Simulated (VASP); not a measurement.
The system is Si5C2.

```
CELL_PARAMETERS angstrom
4.31999 0.00000 0.00000
-2.16000 3.74122 0.00000
0.00000 0.00000 6.37384
ATOMIC_POSITIONS crystal
Si 0.33333 0.66667 0.66230
Si 0.33333 0.66667 0.33770
Si 0.66667 0.33333 0.33770
Si 0.66667 0.33333 0.66230
Si 0.00000 0.00000 0.50000
C 0.00000 0.00000 0.76118
C 0.00000 0.00000 0.23882
```

The cell was generated, and may not be a known phase.

```yaml
Program: VASP 6.6.1
Task: relaxation of cell and atoms
Functional: PBE
Potentials_or_basis: VASP PAW PBE potentials, release 64 (Si, C)
Cutoff: 600 eV
k_mesh: 4 × 4 × 3
Occupations: gaussian, width 0.2 eV
Spin: no spin polarisation
```

At the start: pressure 23.2 GPa; volume 14.72 Å³/atom.

Q: How do energy, volume and symmetry change on relaxing?

A: Over 11 steps the energy falls by 443.1 meV/atom and the volume is 16.21 Å³/atom (+10.2 %); space group P6/mmm (No. 191, to 0.1 Å) before and after.

The path:
| step | energy change (eV) | largest force (eV/Å) | pressure (GPa) | volume (Å³) |
| --- | --- | --- | --- | --- |
| 1 | 0.0000 | 5.6338 | 23.24 | 103.01 |
| 2 | 0.0903 | 2.3581 | -10.17 | 135.86 |
| 3 | -0.8721 | 3.1452 | -9.35 | 129.06 |
| 4 | -1.8926 | 3.1208 | -7.50 | 122.59 |
| 5 | -2.7637 | 1.5091 | 0.16 | 112.71 |
| 6 | -2.7642 | 1.5813 | -0.18 | 112.98 |
| 7 | -3.0013 | 0.4928 | 0.01 | 113.49 |
| 8 | -3.0393 | 0.4070 | 0.36 | 113.80 |
| 9 | -3.0985 | 0.2053 | -0.78 | 114.62 |
| 10 | -3.0985 | 0.2004 | -0.77 | 114.61 |
| 11 | -3.1019 | 0.0421 | 0.32 | 113.50 |

Final structure:
```
CELL_PARAMETERS angstrom
4.31489 0.00000 0.00000
-2.15745 3.73680 0.00000
0.00000 0.00000 7.03912
ATOMIC_POSITIONS crystal
Si 0.33333 0.66667 0.69636
Si 0.33333 0.66667 0.30364
Si 0.66667 0.33333 0.30364
Si 0.66667 0.33333 0.69636
Si 0.00000 0.00000 0.50000
C 0.00000 0.00000 0.75789
C 0.00000 0.00000 0.24211
```

Caveat: the k points lie up to 0.42 Å⁻¹ apart in the final cell, too coarse for converged energies and pressures of a metal; this functional lacks dispersion, which binds layers or chains, so the pressure and a relaxed spacing across them are unreliable; the relaxation stopped at a loose force limit of 0.08 eV/Å, so its end isn't a converged minimum.

The PBE cell relaxation behind this (7 atoms in its input) needed 3 min of wall time on one MPI rank of Intel Xeon 8481C. Launch command: `mpirun -np 1 vasp_std > vasp.out`. The host was shared with other jobs.
